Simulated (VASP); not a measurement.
Input of a VASP 6.6.1 run:

POSCAR

```
Fe
1.0
    0.0000000000      1.7506080061      1.7506080061
    1.7506080061      0.0000000000      1.7506080061
    1.7506080061      1.7506080061      0.0000000000
Fe
1
Direct
    0.0000000000      0.0000000000      0.0000000000
```

File INCAR.step1:

```
SYSTEM = Fe
PREC = Accurate
ENCUT = 520
ISMEAR = -1
SIGMA = 0.1
LREAL = .FALSE.
LASPH = .TRUE.
NELM = 60
NBANDS = 10
GGA = PE
ALGO = Normal
EDIFF = 1E-4
LWAVE = .TRUE.
LCHARG = .FALSE.
```

File INCAR.step2:

```
SYSTEM = Fe
PREC = Accurate
ENCUT = 520
EDIFF = 1E-7
ISMEAR = -1
SIGMA = 0.1
LREAL = .FALSE.
LASPH = .TRUE.
NELM = 60
ALGO = Normal
ISIF = 2
LWAVE = .FALSE.
LCHARG = .FALSE.
METAGGA = R2SCAN
LMIXTAU = .TRUE.
NBANDS = 10
ISTART = 1
```

Contents of KPOINTS:

```
Automatic mesh
0
G
  18 18 18
  0 0 0
```

Potentials or basis: VASP PAW PBE potentials, release 64 (Fe).

The run is started by

```console
$ cat potpaw_PBE.64/Fe/POTCAR > POTCAR
$ cp INCAR.step1 INCAR
$ mpirun -np 1 vasp_std > vasp.out
$ cp INCAR.step2 INCAR
$ mpirun -np 1 vasp_std > vasp.out
```

**Question.** Estimate the band gap on the k mesh.

**Answer.** Zero (band 4 reaches 7.36 eV, above the bottom of band 5 at 5.45 eV).

**Question.** What does it give for the pressure?

**Answer.** -19.7 GPa.

Caveat: the PAW data sets were made with another functional, which shifts forces and pressure a little; the run has no spin polarisation. Spin polarisation is off, so any magnetic state and its effect on volume and gap are missing.

Time and hardware: the r2SCAN single point behind this took 44 s of wall time on one MPI rank of Intel Xeon Platinum 8488C (Sapphire Rapids). The host was shared, so the time is rough.
